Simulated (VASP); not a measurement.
# Te2Pt in VASP: further runs

Te2Pt is run at these levels: PBE+D3(BJ); tasks: single point.

All numbers are computed with VASP 6.6.1; they aren't measurements. Logs are shortened: lines on timing, memory, paths and dates and some standing lists are left out, and cuts for length are marked.

## (1) The cell of the first run

The cell holds a slab with vacuum, 3 atoms: a = 4.027 Å, b = 4.027 Å, c = 31.438 Å, α = 90.00°, β = 90.00°, γ = 120.00°.

## (2) Single point, PBE+D3(BJ)

The input, INCAR:

```
SYSTEM = Te2Pt
ALGO     = Normal         ! electronic algorithm
DIPOL    = 0.5 0.5 0.500
EDIFF    = 1E-6           ! SCF threshold, eV
ENCUT    = 400            ! plane-wave cutoff, eV
GGA      = PE             ! functional
GGA_COMPAT= .False.      
IDIPOL   = 3            
ISIF     = 2              ! what is computed and relaxed
ISMEAR   = 0              ! smearing method
IVDW     = 12             ! dispersion correction
LASPH    = .True.         ! aspherical terms in the spheres
LCHARG   = .False.        ! write CHGCAR
LDIPOL   = .True.       
LREAL    = .False.        ! projectors in reciprocal space
LWAVE    = .False.        ! write WAVECAR
NBANDS   = 18             ! bands
NELM     = 120            ! most SCF steps
NELMDL   = -8           
PREC     = Accurate       ! precision mode
SIGMA    = 0.02           ! smearing width, eV
```

The input, KPOINTS:

```
k-points
0
Gamma
  9 9 1
  0 0 0
```

The input, POSCAR:

```
Te2Pt
1.0
    4.0270000000      0.0000000000      0.0000000000
   -2.0135000000      3.4874843010      0.0000000000
    0.0000000000      0.0000000000     31.4383923286
Te Pt
2 1
Direct
    0.6666666667      0.3333333333      0.4559773927
    0.3333333333      0.6666666667      0.5440226073
    0.0000000000      0.0000000000      0.5000000000
```

Potentials or basis: VASP PAW PBE potentials, release 64 (Te, Pt).

Launch:

```bash
$ cat potpaw_PBE.64/Te/POTCAR potpaw_PBE.64/Pt/POTCAR > POTCAR
$ mpirun -np 1 vasp_std > vasp.out
```

OUTCAR:

```text
SYSTEM = Te2Pt
   EDIFF = 1E-6
   ENCUT = 400
   GGA = PE
   ISIF = 2
   ISMEAR = 0
   IVDW = 12
   LASPH = .True.
   LREAL = .False.
   NELM = 120
   NELMDL = -8
   PREC = Accurate
 IVDW          = 12

 ion  position               nearest neighbor table
   1  0.667  0.333  0.456-   3 2.71   3 2.71   3 2.71   2 3.61   2 3.61   2 3.61
   2  0.333  0.667  0.544-   3 2.71   3 2.71   3 2.71   1 3.61   1 3.61   1 3.61
   3  0.000  0.000  0.500-   1 2.71   2 2.71   2 2.71   1 2.71   1 2.71   2 2.71

  LATTYP: Found a hexagonal cell.
 ALAT       =     4.0270000000
 C/A-ratio  =     7.8069014970

  Lattice vectors:

 A1 = (   4.0270000000,   0.0000000000,   0.0000000000)
 A2 = (  -2.0135000000,   3.4874843010,   0.0000000000)
 A3 = (   0.0000000000,   0.0000000000,  31.4383923286)

Analysis of symmetry for initial positions (statically):
=====================================================================
 Subroutine PRICEL returns:
 Original cell was already a primitive cell.

 Routine SETGRP: Setting up the symmetry group for a
 hexagonal supercell.

 Subroutine GETGRP returns: Found 12 space group operations
 (whereof 12 operations were pure point group operations)
 out of a pool of 24 trial point group operations.

The static configuration has the point symmetry D_3d.

Analysis of symmetry for dynamics (positions and initial velocities):
=====================================================================
 Subroutine PRICEL returns:
 Original cell was already a primitive cell.

 Routine SETGRP: Setting up the symmetry group for a
 hexagonal supercell.

 Subroutine GETGRP returns: Found 12 space group operations
 (whereof 12 operations were pure point group operations)
 out of a pool of 24 trial point group operations.

The dynamic configuration has the point symmetry D_3d.

 Subroutine INISYM returns: Found 12 space group operations
 (whereof 12 operations are pure point group operations),
 and found     1 'primitive' translations

----------------------------------------------------------------------------------------

                                     Primitive cell

  volume of cell :     441.5239

  direct lattice vectors                    reciprocal lattice vectors
     4.027000000  0.000000000  0.000000000     0.248323814  0.143369821  0.000000000
    -2.013500000  3.487484301  0.000000000     0.000000000  0.286739642  0.000000000
     0.000000000  0.000000000 31.438392329     0.000000000  0.000000000  0.031808242

  length of vectors
     4.027000000  4.027000000 31.438392329     0.286739642  0.286739642  0.031808242

  position of ions in fractional coordinates (direct lattice)
     0.666666667  0.333333333  0.455977393
     0.333333333  0.666666667  0.544022607
     0.000000000  0.000000000  0.500000000

  ion indices of the primitive-cell ions
   primitive index   ion index
                 1           1
                 2           2
                 3           3

----------------------------------------------------------------------------------------

 KPOINTS: k-points

Automatic generation of k-mesh.
 Grid dimensions read from file:
 generate k-points for:    9    9    1

 Generating k-lattice:

  Cartesian coordinates                     Fractional coordinates (reciprocal lattice)
     0.027591535  0.015929980  0.000000000     0.111111111  0.000000000  0.000000000
     0.000000000  0.031859960  0.000000000     0.000000000  0.111111111  0.000000000
     0.000000000  0.000000000  0.031808242     0.000000000  0.000000000  1.000000000

  Length of vectors
     0.031859960  0.031859960  0.031808242

  Shift w.r.t. Gamma in fractional coordinates (k-lattice)
     0.000000000  0.000000000  0.000000000

 Subroutine IBZKPT returns following result:
 ===========================================

 Found     12 irreducible k-points:

 Following reciprocal coordinates:
            Coordinates               Weight
  0.000000  0.000000  0.000000      1.000000
  0.111111  0.000000  0.000000      6.000000
  0.222222 -0.000000  0.000000      6.000000
  0.333333 -0.000000  0.000000      6.000000
  0.444444 -0.000000  0.000000      6.000000
  0.111111  0.111111  0.000000      6.000000
  0.222222  0.111111  0.000000     12.000000
  0.333333  0.111111  0.000000     12.000000
  0.444444  0.111111  0.000000      6.000000
  0.222222  0.222222  0.000000      6.000000
  0.333333  0.222222  0.000000     12.000000
  0.333333  0.333333  0.000000      2.000000
   k-points           NKPTS =     12   k-points in BZ     NKDIM =     12   number of bands    NBANDS=     18
   number of dos      NEDOS =    301   number of ions     NIONS =      3
   total plane-waves  NPLWV = 164640
   dimension x,y,z NGX =    28 NGY =   28 NGZ =  210
   dimension x,y,z NGXF=    56 NGYF=   56 NGZF=  420
   ions per type =               2   1
   NGX,Y,Z   is equivalent  to a cutoff of  11.56, 11.56, 11.10 a.u.
   NGXF,Y,Z  is equivalent  to a cutoff of  23.12, 23.12, 22.21 a.u.
 SYSTEM =  Te2Pt
   PREC   = accura    normal or accurate (medium, high low for compatibility)
   ISTART =      0    job   : 0-new  1-cont  2-samecut
   ICHARG =      2    charge: 1-file 2-atom 10-const
   ISPIN  =      1    spin polarized calculation?
   LNONCOLLINEAR =      F non collinear calculations
   LSORBIT =      F    spin-orbit coupling
   LASPH  =      T    aspherical Exc in radial PAW
   ENCUT  =  400.0 eV  29.40 Ry    5.42 a.u.   6.57  6.57 51.27*2*pi/ulx,y,z
   NELM   =    120;   NELMIN=  2; NELMDL= -8     # of ELM steps
   EDIFF  = 0.1E-05   stopping-criterion for ELM
   LREAL  =      F    real-space projection
   EDIFFG = 0.1E-04   stopping-criterion for IOM
   NSW    =      0    number of steps for IOM
   IBRION =     -1    ionic relax: 0-MD 1-quasi-New 2-CG
   NFREE  =      0    steps in history (QN), initial steepest desc. (CG)
   ISIF   =      2    stress and relaxation
   ISYM   =      2    0-nonsym 1-usesym 2-fastsym
   POTIM  = 0.5000    time-step for ionic-motion
   TEBEG  =    0.0;   TEEND  =   0.0 temperature during run
   PSTRESS=    0.0 pullay stress
   NELECT =      22.0000    total number of electrons
   NUPDOWN=      -1.0000    fix difference up-down
   EMIN   =  10.00;   EMAX   =-10.00  energy-range for DOS
   EFERMI =   0.00;   METHOD = LEGACY
   ISMEAR =     0;   SIGMA  =   0.02  broadening in eV -4-tet -1-fermi 0-gaus
   EFERMI_NEDOS =   21; number of points for ismear=-14 and -15
   IALGO  =     38    algorithm
   IMIX   =      4    mixing-type and parameters
     AMIX     =   0.40;   BMIX     =  1.00
     AMIX_MAG =   1.60;   BMIX_MAG =  1.00
  volume/ion in A,a.u.               =     147.17       993.18
  Fermi-wavevector in a.u.,A,eV,Ry     =   0.602418  1.138404  4.937649  0.362907
  Thomas-Fermi vector in A             =   1.655018
   LORBIT       =      0    0 simple, 1 ext, 2 COOP (PROOUT), +10 PAW based schemes
   GGA     = PE    functional components
   LHFCALC =     F    Hartree Fock is set to
   AEXX    =    0.0000 exact exchange contribution
   IVDW    =    12    specifies the selected vdW correction
   LEPSILON=     F    determine dielectric tensor
   LRPA    =     F    only Hartree local field effects (RPA)
 non-spin polarized calculation
 Gauss-broadening in eV      SIGMA  =   0.02
  energy-cutoff  :      400.00
  volume of cell :      441.52
 maximum number of plane-waves:      8095
 NGX is ok and might be reduce to    28

 number of electron      22.0000005 magnetization

 dipolmoment           0.000000      0.000000     -0.000000 electrons x Angstroem

 Free energy of the ion-electron system (eV)
  ---------------------------------------------------
  ext. energy  EPLUGINS =         0.00000000
  ---------------------------------------------------
  free energy    TOTEN  =       -13.48666069 eV

  energy without entropy =      -13.48666069  energy(sigma->0) =      -13.48666069

 E-fermi :  -2.5190     XC(G=0):  -2.2368

 val. band max:       -2.6373375316   @ k =   0.0000   0.0000   0.0000
 cond. band min:      -1.8814401861   @ k =   0.2222  -0.0000   0.0000
 fundamental gap:      0.7558973456
 Fermi energy:        -2.5190265180

 k-point     1 :       0.0000    0.0000    0.0000
  band No.  band energies     occupation
      1     -15.4133      2.00000
      2     -13.4298      2.00000
      3      -7.6582      2.00000
      4      -7.6582      2.00000
      5      -7.6288      2.00000
      6      -5.9050      2.00000
[... 10 lines left out ...]
     17       2.1676      0.00000
     18       2.5497      0.00000

 k-point     2 :       0.1111    0.0000    0.0000
  band No.  band energies     occupation
      1     -15.2834      2.00000
      2     -13.4280      2.00000
      3      -7.6864      2.00000
      4      -7.5936      2.00000
      5      -7.5183      2.00000
      6      -6.0226      2.00000
[... 10 lines left out ...]
     17       2.3484      0.00000
     18       2.6129      0.00000

 k-point     3 :       0.2222   -0.0000    0.0000
  band No.  band energies     occupation
      1     -14.9164      2.00000
      2     -13.4319      2.00000
      3      -7.7129      2.00000
      4      -7.4363      2.00000
      5      -7.2478      2.00000
      6      -6.4938      2.00000
[... 10 lines left out ...]
     17       2.8218      0.00000
     18       3.0360      0.00000

 k-point     4 :       0.3333   -0.0000    0.0000
  band No.  band energies     occupation
      1     -14.3941      2.00000
      2     -13.4655      2.00000
      3      -7.9871      2.00000
      4      -7.2989      2.00000
      5      -7.2296      2.00000
      6      -6.5964      2.00000
[... 123 lines left out ...]
      4      -7.5264      2.00000
      5      -7.1114      2.00000
      6      -6.4570      2.00000
[... 10 lines left out ...]
     17       4.0259      0.00000
     18       4.0415      0.00000

 k-point    11 :       0.3333    0.2222    0.0000
  band No.  band energies     occupation
      1     -13.7342      2.00000
      2     -13.5369      2.00000
      3      -8.3066      2.00000
      4      -7.4793      2.00000
      5      -7.1235      2.00000
      6      -6.3274      2.00000
[... 10 lines left out ...]
     17       4.3802      0.00000
     18       4.6254      0.00000

 k-point    12 :       0.3333    0.3333    0.0000
  band No.  band energies     occupation
      1     -13.5702      2.00000
      2     -13.5702      2.00000
      3      -8.1822      2.00000
      4      -7.5218      2.00000
      5      -7.5218      2.00000
      6      -6.2535      2.00000
[... 10 lines left out ...]
     17       4.5792      0.00000
     18       4.7406      0.00000

------------------------ aborting loop because EDIFF is reached ----------------------------------------

 vacuum level on the upper side and lower side of the slab       (xc-potential included)        -0.007        -0.007

 Edisp (eV)   -1.01227

 E8    (eV) :    -0.4946

  FORCE on cell =-STRESS in cart. coord.  units (eV):
  Direction    XX          YY          ZZ          XY          YZ          ZX
  --------------------------------------------------------------------------------------
  -------------------------------------------------------------------------------------
  Total      -1.15115    -1.15115    -0.17467    -0.00000    -0.00000     0.00000
  in kB      -4.17724    -4.17724    -0.63383    -0.00000    -0.00000     0.00000
  external pressure =       -3.00 kB  Pullay stress =        0.00 kB

 VOLUME and BASIS-vectors are now :
 -----------------------------------------------------------------------------
  energy-cutoff  :      400.00
  volume of cell :      441.52
      direct lattice vectors                 reciprocal lattice vectors
     4.027000000  0.000000000  0.000000000     0.248323814  0.143369821  0.000000000
    -2.013500000  3.487484301  0.000000000     0.000000000  0.286739642  0.000000000
     0.000000000  0.000000000 31.438392329     0.000000000  0.000000000  0.031808242

 POSITION                                       TOTAL-FORCE (eV/Angst)
 -----------------------------------------------------------------------------------
      2.01350      1.16249     14.33520        -0.000000      0.000000      0.055556
     -0.00000      2.32499     17.10320         0.000000     -0.000000     -0.055556
      0.00000      0.00000     15.71920         0.000000      0.000000     -0.000000
 -----------------------------------------------------------------------------------
    total drift:                                0.000000     -0.000000      0.000000

  FREE ENERGIE OF THE ION-ELECTRON SYSTEM (eV)
  ---------------------------------------------------
  free  energy   TOTEN  =       -14.4989318436 eV

  energy  without entropy=      -14.4989318436  energy(sigma->0) =      -14.49893184

 vacuum level on the upper side and lower side of the slab         2.148         2.148
```

Run time: 80 s. Hardware: 1 thread of Intel Xeon 8481C, shared host; peak memory 0.45 GiB.

What came out:

```yaml
Free_energy: -14.4989 eV
Largest_force: 0.056 eV/Å
Band_gap_on_the_k_mesh: 0.76 eV (least direct gap 1.02 eV)
Dispersion_energy_per_atom: -0.337 eV
```

Forces in eV/Å, atoms in the order of the input:
```
Te   0.000  0.000  0.056
Te   0.000  0.000 -0.056
Pt   0.000  0.000  0.000
```

Levels at points of the mesh, in eV from the valence-band top:
| k point | band 8 | band 9 | band 10 | band 11 | band 12 | band 13 | band 14 | band 15 |
| --- | --- | --- | --- | --- | --- | --- | --- | --- |
| (0.00, 0.00, 0.00) | -1.85 | -0.62 | 0.00 | 0.00 | 2.34 | 2.34 | 3.82 | 4.07 |

Caveat: spin-orbit coupling is left out, which moves the levels of the heavy elements.

[end of part 1 of 2]
